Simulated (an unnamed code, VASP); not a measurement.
**One calculation of YN, two programs**

File INCAR:

```
PREC = Accurate ; ENCUT = 600
EDIFF = 1E-6 ; ISMEAR = 0
SIGMA = 0.020999999999999998 ; LREAL = F
LASPH = T ; NELM = 120
ALGO = Normal ; ISIF = 2
LWAVE = F ; LCHARG = F
GGA = PE ; NBANDS = 15
GGA_COMPAT = F
```

File KPOINTS:

```
regular mesh
0
Gamma
  9 9 9
```

POSCAR

```
YN
1.0
    0.0000000000      2.4385000000      2.4385000000
    2.4385000000      0.0000000000      2.4385000000
    2.4385000000      2.4385000000      0.0000000000
Y N
1 1
Direct
    0.0000000000      0.0000000000      0.0000000000
    0.5000000000      0.5000000000      0.5000000000
```

The input input.yaml:

```yaml
crystal:
  lattice:
    - [0.0, 2.4385, 2.4385]
    - [2.4385, 0.0, 2.4385]
    - [2.4385, 2.4385, 0.0]
  atoms:
    - { symbol: "Y", position: [0.0, 0.0, 0.0] }
    - { symbol: "N", position: [0.5, 0.5, 0.5] }
hamiltonian:
  xc: pbe
  pseudopotentials: { kind: paw }
kpoints:
  mp_grid: { grid: [9, 9, 9] }
scf:
  occupations: { method: gaussian, width: 0.021 }
output:
  forces: true
  stress: true
  eigenvalues: true
```

Alike in both runs: task single point; functional PBE; k mesh 9 × 9 × 9; occupations gaussian, width 0.021 eV; no spin polarisation.

```csv
,VASP,unnamed code
version,VASP 6.6.1,unnamed code
potentials or method,"VASP PAW PBE potentials, release 64 (Y_sv, N)",unnamed-code PAW
plane-wave cutoff (eV),600,420
valence electrons in the cell,16,16
```

```csv
,VASP,unnamed code,unnamed code less VASP
gap on the k mesh at the Fermi level (eV),0.23,0.24,+0.003
least direct gap on the mesh (eV),0.64,0.64,+0.004
pressure (GPa),2.7,3.0,+0.26
```

With one functional, cell and mesh, what is left measures potentials, basis and numerics.

Noted on the unnamed code's run: odd divisions of the mesh miss points on the zone boundary, where band edges often lie, so the gap on the mesh can be too wide.

Cost of the runs:

|  | VASP | unnamed code |
| --- | --- | --- |
| wall time | not given | 0.46 s |
| run on | 1 core | 2 threads |
| processor | Intel Xeon 6975P-C (Granite Rapids) | Arm Neoverse V2 |
| launch command | `mpirun -np 1 vasp_std > vasp.out` | `dft run input.yaml --threads 2 --pin off --max-ram 5632MiB --backend cpu --events-out ev --progress --plain --runs-dir out` |

Each time is that of a single run on a host shared with other jobs, which can slow it. A time includes anything else that the run computed. The unnamed code was a development build. These times show the scale of the cost.
